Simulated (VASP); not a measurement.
# ZrO2: single point with PBE

ZrO2:

```
CELL_PARAMETERS angstrom
0.00000 2.54507 2.54507
2.54507 0.00000 2.54507
2.54507 2.54507 0.00000
ATOMIC_POSITIONS crystal
Zr 0.00000 0.00000 0.00000
O 0.75000 0.75000 0.75000
O 0.25000 0.25000 0.25000
```

| Property | Result |
| --- | --- |
| Program | VASP 6.6.1 |
| Task | single point |
| Functional | PBE |
| Potentials or basis | VASP PAW PBE potentials, release 64 (Zr_sv, O) |
| Cutoff | 600 eV |
| k mesh | 9 × 9 × 9 |
| Occupations | gaussian, width 0.018 eV |
| Spin | no spin polarisation |
| Dipole correction | no |
| Further INCAR settings | ALGO = Normal; EDIFF = 1e-06; NBANDS = 19 |

```yaml
Pressure: 3.8 GPa
Band_gap_on_the_k_mesh: 3.40 eV (least direct gap 3.88 eV)
```

Levels at points of the mesh, in eV from the valence-band top:
```csv
k point,band 10,band 11,band 12,band 13,band 14,band 15
"(0.00, 0.00, 0.00)",-0.48,-0.48,-0.48,3.40,3.40,6.63
```

It took 31 s on 1 thread of Intel Xeon 8259CL, on a shared host, peak memory 0.18 GiB.

Caveat: the cell stands under pressure; an odd mesh through Γ misses points on the zone boundary, where band edges can lie.
